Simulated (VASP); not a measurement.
# SnO in VASP: further runs

SnO is run at these levels: PBE+D3(BJ); tasks: single point.

All numbers are computed with VASP 6.6.1; they aren't measurements. Logs are shortened: lines on timing, memory, paths and dates and some standing lists are left out, and cuts for length are marked.

### Step 1. The cell of the first run

The cell holds a slab with vacuum, 4 atoms: a = 3.948 Å, b = 3.948 Å, c = 30.634 Å, α = 90.00°, β = 90.00°, γ = 90.00°.

### Step 2. Single point, PBE+D3(BJ)

The input, INCAR:

```
  PREC = Accurate
  ENCUT = 520
  EDIFF = 1E-6
  ISMEAR = 0
  SIGMA = 0.02
  LREAL = F
  LASPH = T
  NELM = 60
  ALGO = Normal
  ISIF = 2
  LWAVE = F
  LCHARG = F
  LDIPOL = T
  IDIPOL = 3
  DIPOL = 0.5 0.5 0.500
  GGA = PE
  IVDW = 12
  NBANDS = 28
```

The input, KPOINTS:

```
regular mesh
0
Gamma
  6 6 1
```

The input, POSCAR:

```
SnO
1.0
    3.9480000000      0.0000055606      0.0000000000
   -0.0000054016      3.9480000000      0.0000000000
    0.0000000000      0.0000000000     30.6344295364
Sn O
2 2
Direct
    0.9998502647      0.9998502647      0.4614166344
    0.4998491665      0.4998491665      0.5385847109
    0.9998512697      0.4998508130      0.5000006564
    0.4998508130      0.9998512697      0.5000006564
```

Potentials or basis: VASP PAW PBE potentials, release 64 (Sn_d, O).

On the command line:

```
$ cat potpaw_PBE.64/Sn_d/POTCAR potpaw_PBE.64/O/POTCAR > POTCAR
$ mpirun -np 1 vasp_std > vasp.out
```

OUTCAR:

```text
PREC = Accurate
   ENCUT = 520
   EDIFF = 1E-6
   ISMEAR = 0
   LREAL = F
   LASPH = T
   NELM = 60
   ISIF = 2
   GGA = PE
   IVDW = 12
 IVDW          = 12

 ion  position               nearest neighbor table
   1  1.000  1.000  0.461-   3 2.30   4 2.30   3 2.30   4 2.30   2 3.66   2 3.66   2 3.66   2 3.66

   2  0.500  0.500  0.539-   4 2.30   3 2.30   4 2.30   3 2.30   1 3.66   1 3.66   1 3.66   1 3.66

   3  1.000  0.500  0.500-   2 2.30   1 2.30   1 2.30   2 2.30
   4  0.500  1.000  0.500-   2 2.30   1 2.30   1 2.30   2 2.30

  LATTYP: Found a simple tetragonal cell.
 ALAT       =     3.9480000000
 C/A-ratio  =     7.7594806323

  Lattice vectors:

 A1 = (   3.9480000000,   0.0000055606,   0.0000000000)
 A2 = (  -0.0000054016,   3.9480000000,   0.0000000000)
 A3 = (   0.0000000000,   0.0000000000,  30.6344295364)

Analysis of symmetry for initial positions (statically):
=====================================================================
 Subroutine PRICEL returns:
 Original cell was already a primitive cell.

 Routine SETGRP: Setting up the symmetry group for a
 simple tetragonal supercell.

 Subroutine GETGRP returns: Found 16 space group operations
 (whereof  2 operations were pure point group operations)
 out of a pool of 16 trial point group operations.

The static configuration has the point symmetry C_1h.
 The point group associated with its full space group is D_4h.

Analysis of symmetry for dynamics (positions and initial velocities):
=====================================================================
 Subroutine PRICEL returns:
 Original cell was already a primitive cell.

 Routine SETGRP: Setting up the symmetry group for a
 simple tetragonal supercell.

 Subroutine GETGRP returns: Found 16 space group operations
 (whereof  2 operations were pure point group operations)
 out of a pool of 16 trial point group operations.

The dynamic configuration has the point symmetry C_1h.
 The point group associated with its full space group is D_4h.

 Subroutine INISYM returns: Found 16 space group operations
 (whereof  2 operations are pure point group operations),
 and found     1 'primitive' translations

----------------------------------------------------------------------------------------

                                     Primitive cell

  volume of cell :     477.4898

  direct lattice vectors                    reciprocal lattice vectors
     3.948000000  0.000005561  0.000000000     0.253292806  0.000000347  0.000000000
    -0.000005402  3.948000000  0.000000000    -0.000000357  0.253292806  0.000000000
     0.000000000  0.000000000 30.634429536     0.000000000  0.000000000  0.032643010

  length of vectors
     3.948000000  3.948000000 30.634429536     0.253292806  0.253292806  0.032643010

  position of ions in fractional coordinates (direct lattice)
     0.999850265  0.999850265  0.461416634
     0.499849166  0.499849166  0.538584711
     0.999851270  0.499850813  0.500000656
     0.499850813  0.999851270  0.500000656

  ion indices of the primitive-cell ions
   primitive index   ion index
                 1           1
                 2           2
                 3           3
                 4           4

----------------------------------------------------------------------------------------

 KPOINTS: regular mesh

Automatic generation of k-mesh.
 Grid dimensions read from file:
 generate k-points for:    6    6    1

 Generating k-lattice:

  Cartesian coordinates                     Fractional coordinates (reciprocal lattice)
     0.042215468  0.000000058  0.000000000     0.166666667  0.000000000  0.000000000
    -0.000000059  0.042215468  0.000000000     0.000000000  0.166666667  0.000000000
     0.000000000  0.000000000  0.032643010     0.000000000  0.000000000  1.000000000

  Length of vectors
     0.042215468  0.042215468  0.032643010

  Shift w.r.t. Gamma in fractional coordinates (k-lattice)
     0.000000000  0.000000000  0.000000000

 Subroutine IBZKPT returns following result:
 ===========================================

 Found     10 irreducible k-points:

 Following reciprocal coordinates:
            Coordinates               Weight
  0.000000  0.000000  0.000000      1.000000
  0.166667 -0.000000  0.000000      4.000000
  0.333333 -0.000000  0.000000      4.000000
  0.500000  0.000000  0.000000      2.000000
  0.166667  0.166667  0.000000      4.000000
  0.333333  0.166667  0.000000      8.000000
  0.500000  0.166667  0.000000      4.000000
  0.333333  0.333333  0.000000      4.000000
  0.500000  0.333333  0.000000      4.000000
  0.500000  0.500000  0.000000      1.000000
   k-points           NKPTS =     10   k-points in BZ     NKDIM =     10   number of bands    NBANDS=     28
   number of dos      NEDOS =    301   number of ions     NIONS =      4
   total plane-waves  NPLWV = 216000
   dimension x,y,z NGX =    30 NGY =   30 NGZ =  240
   dimension x,y,z NGXF=    60 NGYF=   60 NGZF=  480
   ions per type =               2   2
   NGX,Y,Z   is equivalent  to a cutoff of  12.63, 12.63, 13.02 a.u.
   NGXF,Y,Z  is equivalent  to a cutoff of  25.27, 25.27, 26.05 a.u.
 SYSTEM =  unknown system
   PREC   = accura    normal or accurate (medium, high low for compatibility)
   ISTART =      0    job   : 0-new  1-cont  2-samecut
   ICHARG =      2    charge: 1-file 2-atom 10-const
   ISPIN  =      1    spin polarized calculation?
   LNONCOLLINEAR =      F non collinear calculations
   LSORBIT =      F    spin-orbit coupling
   LASPH  =      T    aspherical Exc in radial PAW
   ENCUT  =  520.0 eV  38.22 Ry    6.18 a.u.   7.34  7.34 56.96*2*pi/ulx,y,z
   NELM   =     60;   NELMIN=  2; NELMDL= -5     # of ELM steps
   EDIFF  = 0.1E-05   stopping-criterion for ELM
   LREAL  =      F    real-space projection
   EDIFFG = 0.1E-04   stopping-criterion for IOM
   NSW    =      0    number of steps for IOM
   IBRION =     -1    ionic relax: 0-MD 1-quasi-New 2-CG
   NFREE  =      0    steps in history (QN), initial steepest desc. (CG)
   ISIF   =      2    stress and relaxation
   ISYM   =      2    0-nonsym 1-usesym 2-fastsym
   POTIM  = 0.5000    time-step for ionic-motion
   TEBEG  =    0.0;   TEEND  =   0.0 temperature during run
   PSTRESS=    0.0 pullay stress
   NELECT =      40.0000    total number of electrons
   NUPDOWN=      -1.0000    fix difference up-down
   EMIN   =  10.00;   EMAX   =-10.00  energy-range for DOS
   EFERMI =   0.00;   METHOD = LEGACY
   ISMEAR =     0;   SIGMA  =   0.02  broadening in eV -4-tet -1-fermi 0-gaus
   EFERMI_NEDOS =   21; number of points for ismear=-14 and -15
   IALGO  =     38    algorithm
   IMIX   =      4    mixing-type and parameters
     AMIX     =   0.40;   BMIX     =  1.00
     AMIX_MAG =   1.60;   BMIX_MAG =  1.00
  volume/ion in A,a.u.               =     119.37       805.57
  Fermi-wavevector in a.u.,A,eV,Ry     =   0.716320  1.353648  6.981336  0.513114
  Thomas-Fermi vector in A             =   1.804709
   LORBIT       =      0    0 simple, 1 ext, 2 COOP (PROOUT), +10 PAW based schemes
   GGA     = PE    functional components
   LHFCALC =     F    Hartree Fock is set to
   AEXX    =    0.0000 exact exchange contribution
   IVDW    =    12    specifies the selected vdW correction
   LEPSILON=     F    determine dielectric tensor
   LRPA    =     F    only Hartree local field effects (RPA)
 non-spin polarized calculation
 Gauss-broadening in eV      SIGMA  =   0.02
  energy-cutoff  :      520.00
  volume of cell :      477.49
 maximum number of plane-waves:     12945
 NGX is ok and might be reduce to    30
   NGX = 15   NGY = 15   NGZ =113

 dipolmoment           0.000000      0.000000     -0.000000 electrons x Angstroem

 number of electron      39.9999999 magnetization

 dipolmoment           0.000000      0.000000      0.000005 electrons x Angstroem

 Free energy of the ion-electron system (eV)
  ---------------------------------------------------
  ext. energy  EPLUGINS =         0.00000000
  ---------------------------------------------------
  free energy    TOTEN  =       -22.52649436 eV

  energy without entropy =      -22.52649436  energy(sigma->0) =      -22.52649436

 E-fermi :  -3.4340     XC(G=0):  -2.0310

 val. band max:       -3.5532129484   @ k =   0.1667  -0.0000   0.0000
 cond. band min:      -0.7966004314   @ k =   0.0000   0.0000   0.0000
 fundamental gap:      2.7566125170
 Fermi energy:        -3.4340327910

 k-point     1 :       0.0000    0.0000    0.0000
  band No.  band energies     occupation
      1     -24.0871      2.00000
      2     -23.8233      2.00000
      3     -23.8045      2.00000
      4     -23.8045      2.00000
      5     -23.7972      2.00000
      6     -23.7738      2.00000
[... 20 lines left out ...]
     27       1.8109      0.00000
     28       2.0845      0.00000

 k-point     2 :       0.1667   -0.0000    0.0000
  band No.  band energies     occupation
      1     -24.0754      2.00000
      2     -23.8261      2.00000
      3     -23.8069      2.00000
      4     -23.8022      2.00000
      5     -23.8013      2.00000
      6     -23.7865      2.00000
[... 20 lines left out ...]
     27       2.1219      0.00000
     28       2.2001      0.00000

 k-point     3 :       0.3333   -0.0000    0.0000
  band No.  band energies     occupation
      1     -24.0432      2.00000
      2     -23.9038      2.00000
      3     -23.8117      2.00000
      4     -23.8090      2.00000
      5     -23.7956      2.00000
      6     -23.7894      2.00000
[... 20 lines left out ...]
     27       2.6371      0.00000
     28       2.9330      0.00000

 k-point     4 :       0.5000    0.0000    0.0000
  band No.  band energies     occupation
      1     -23.9876      2.00000
      2     -23.9876      2.00000
      3     -23.8135      2.00000
      4     -23.8134      2.00000
      5     -23.7888      2.00000
      6     -23.7888      2.00000
[... 20 lines left out ...]
     27       3.6785      0.00000
     28       3.6834      0.00000

 k-point     5 :       0.1667    0.1667    0.0000
  band No.  band energies     occupation
      1     -24.0659      2.00000
      2     -23.8420      2.00000
      3     -23.8126      2.00000
      4     -23.8056      2.00000
      5     -23.8035      2.00000
      6     -23.7933      2.00000
[... 20 lines left out ...]
     27       2.1038      0.00000
     28       2.4042      0.00000

 k-point     6 :       0.3333    0.1667    0.0000
  band No.  band energies     occupation
      1     -24.0399      2.00000
      2     -23.9217      2.00000
      3     -23.8089      2.00000
      4     -23.8071      2.00000
      5     -23.7975      2.00000
      6     -23.7925      2.00000
[... 20 lines left out ...]
     27       2.8925      0.00000
     28       2.9089      0.00000

 k-point     7 :       0.5000    0.1667    0.0000
  band No.  band energies     occupation
      1     -23.9941      2.00000
      2     -23.9941      2.00000
      3     -23.8105      2.00000
      4     -23.8104      2.00000
      5     -23.7906      2.00000
      6     -23.7906      2.00000
[... 20 lines left out ...]
     27       3.9841      0.00000
     28       3.9900      0.00000

 k-point     8 :       0.3333    0.3333    0.0000
  band No.  band energies     occupation
      1     -24.0321      2.00000
      2     -23.9690      2.00000
      3     -23.8057      2.00000
      4     -23.8030      2.00000
      5     -23.7937      2.00000
      6     -23.7901      2.00000
[... 20 lines left out ...]
     27       3.6889      0.00000
     28       3.6978      0.00000

 k-point     9 :       0.5000    0.3333    0.0000
  band No.  band energies     occupation
      1     -24.0115      2.00000
      2     -24.0115      2.00000
      3     -23.8068      2.00000
      4     -23.8066      2.00000
      5     -23.7855      2.00000
      6     -23.7853      2.00000
[... 20 lines left out ...]
     27       3.8101      0.00000
     28       3.8102      0.00000

 k-point    10 :       0.5000    0.5000    0.0000
  band No.  band energies     occupation
      1     -24.0217      2.00000
      2     -24.0217      2.00000
      3     -23.8082      2.00000
      4     -23.8080      2.00000
      5     -23.7782      2.00000
      6     -23.7779      2.00000
[... 20 lines left out ...]
     27       3.3804      0.00000
     28       3.3805      0.00000

------------------------ aborting loop because EDIFF is reached ----------------------------------------

 vacuum level on the upper side and lower side of the slab       (xc-potential included)        -0.006        -0.006

 Edisp (eV)   -0.51204

 E8    (eV) :    -0.2318

  FORCE on cell =-STRESS in cart. coord.  units (eV):
  Direction    XX          YY          ZZ          XY          YZ          ZX
  --------------------------------------------------------------------------------------
  -------------------------------------------------------------------------------------
  Total      -2.82363    -2.82363    -1.45588    -0.00000    -0.00000     0.00000
  in kB      -9.47445    -9.47445    -4.88510    -0.00000    -0.00000     0.00000
  external pressure =       -7.94 kB  Pullay stress =        0.00 kB

 VOLUME and BASIS-vectors are now :
 -----------------------------------------------------------------------------
  energy-cutoff  :      520.00
  volume of cell :      477.49
      direct lattice vectors                 reciprocal lattice vectors
     3.948000000  0.000005561  0.000000000     0.253292806  0.000000347  0.000000000
    -0.000005402  3.948000000  0.000000000    -0.000000357  0.253292806  0.000000000
     0.000000000  0.000000000 30.634429536     0.000000000  0.000000000  0.032643010

 POSITION                                       TOTAL-FORCE (eV/Angst)
 -----------------------------------------------------------------------------------
      3.94740      3.94741     14.13524         0.000000      0.000000      0.588590
      1.97340      1.97341     16.49924        -0.000000      0.000000     -0.588590
      3.94741      1.97342     15.31723         0.000000     -0.000000      0.000000
      1.97341      3.94742     15.31723         0.000000      0.000000      0.000000
 -----------------------------------------------------------------------------------
    total drift:                               -0.004732     -0.004732     -0.007900

  FREE ENERGIE OF THE ION-ELECTRON SYSTEM (eV)
  ---------------------------------------------------
  free  energy   TOTEN  =       -23.0385378029 eV

  energy  without entropy=      -23.0385378029  energy(sigma->0) =      -23.03853780

 vacuum level on the upper side and lower side of the slab         1.639         1.639
```

Run time: 3 min. Hardware: 1 thread of Intel Xeon Platinum 8559C (Emerald Rapids), shared host; peak memory 0.52 GiB.

Results:

* Free energy: -23.0385 eV
* Largest force: 0.589 eV/Å
* Band gap on the k mesh: 2.76 eV (least direct gap 2.77 eV)
* Dispersion energy per atom: -0.128 eV

Forces in eV/Å, atoms in the order of the input:
```
Sn   0.000  0.000  0.589
Sn   0.000  0.000 -0.589
O    0.000  0.000  0.000
O    0.000  0.000  0.000
```

Caveat: spin-orbit coupling is left out, which moves the levels of the heavy elements.

### Step 3. Single point, PBE+D3(BJ)

This run uses another cell than the first one.

The input, INCAR:

```
SYSTEM = SnO
PREC     = Accurate       ! precision mode
ENCUT    = 520            ! plane-wave cutoff, eV
EDIFF    = 1E-6           ! SCF threshold, eV
ISMEAR   = 0              ! smearing method
SIGMA    = 0.02           ! smearing width, eV
LREAL    = .FALSE.        ! projectors in reciprocal space
LASPH    = .TRUE.         ! aspherical terms in the spheres
NELM     = 100            ! most SCF steps
ALGO     = Normal         ! electronic algorithm
ISIF     = 2              ! what is computed and relaxed
LWAVE    = .FALSE.        ! write WAVECAR
LCHARG   = .FALSE.        ! write CHGCAR
LDIPOL   = .TRUE.       
IDIPOL   = 3            
DIPOL    = 0.5 0.5 0.500
GGA      = PE             ! functional
IVDW     = 12             ! dispersion correction
NBANDS   = 28             ! bands
```

The input, KPOINTS:

```
Automatic mesh
0
G
  6 6 1
  0 0 0
```

POSCAR, as its differences from that of step 2:

```diff
@@ -2,4 +2,4 @@
 1.0
-    3.9480000000      0.0000055606      0.0000000000
-   -0.0000054016      3.9480000000      0.0000000000
+    4.0120000000      0.0000056507      0.0000000000
+   -0.0000054891      4.0120000000      0.0000000000
     0.0000000000      0.0000000000     30.6344295364
```

Potentials or basis: VASP PAW PBE potentials, release 64 (Sn_d, O).

On the command line:

```
$ cat potpaw_PBE.64/Sn_d/POTCAR potpaw_PBE.64/O/POTCAR > POTCAR
$ mpirun -np 1 vasp_std > vasp.out
```

It took 2.8 min on 1 thread of Intel Xeon Platinum 8559C (Emerald Rapids), shared host; peak memory 0.52 GiB.

The run converged. Its results:

```yaml
Free_energy: -22.9293 eV
Largest_force: 0.869 eV/Å
Band_gap_on_the_k_mesh: 2.61 eV
Dispersion_energy_per_atom: -0.124 eV
```

Forces on the atoms (eV/Å):
```
Sn   0.000  0.000  0.869
Sn   0.000  0.000 -0.869
O    0.000  0.000  0.000
O    0.000  0.000  0.000
```

Levels at points of the mesh, in eV from the valence-band top:
```
           k point  band 16  band 17  band 18  band 19  band 20  band 21  band 22  band 23  band 24  band 25
(0.00, 0.00, 0.00)    -3.89    -1.75    -1.53    -1.53     0.00     2.61     2.67     4.96     4.98     5.20
(0.50, 0.00, 0.00)    -3.19    -2.94    -2.94    -0.54    -0.54     3.20     3.20     5.07     5.07     6.52
(0.50, 0.50, 0.00)    -3.26    -0.93    -0.93    -0.87    -0.87     2.91     2.91     4.98     4.98     6.49
```

Caveat: spin-orbit coupling is left out, which moves the levels of the heavy elements.
